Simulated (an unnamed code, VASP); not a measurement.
Au in VASP and in the unnamed code

```
Au
1.0
     2.90000    0.00000    0.00000
    -1.45000    2.51147    0.00000
     0.00000    0.00000    4.73360
Au
2
Direct
  0.33333 0.66667 0.75000
  0.66667 0.33333 0.25000
```

Change from the starting cell: zz strain of -3 %, crystal datasets.

Alike in both runs: task electric field gradients; functional PBE; k mesh 14 × 14 × 8; occupations fermi-dirac, width 0.03 eV; no spin polarisation.

|  | VASP | unnamed code |
| --- | --- | --- |
| version | VASP 6.6.1 | unnamed code |
| potentials or method | VASP PAW PBE potentials, release 64 (Au), cutoff 400 eV | all-electron PAW with datasets made for the crystal, scalar-relativistic |

The unnamed code gave:

| Item | Value |
| --- | --- |
| pressure (GPa) | 6.8 |
| traceless stress, the component that is largest in VASP (GPa) | 1.38 |
| size of Vzz on the site where it differs most (V/Å²) | 3.1 |

**Question.** Which values does VASP return?

**Answer.** Pressure (GPa): 6.6; traceless stress, the component that is largest in VASP (GPa): 1.32; size of Vzz on the site where it differs most (V/Å²): 2.3.

The unnamed code ran all-electron here, and VASP with PAW potentials.

Spin-orbit coupling is off throughout.

Run times:

- unnamed code: 24 s of wall time on 1 thread of an Intel Xeon Platinum 8175M (Skylake/Cascade Lake), started by `dft run input.yaml --threads 1 --pin off --max-ram 3072MiB --backend cpu --events-out ev --progress --plain --runs-dir out`.

Each run was timed once on a host shared with other jobs, which can slow it. A time includes anything else that the run computed. The unnamed code was a development build.
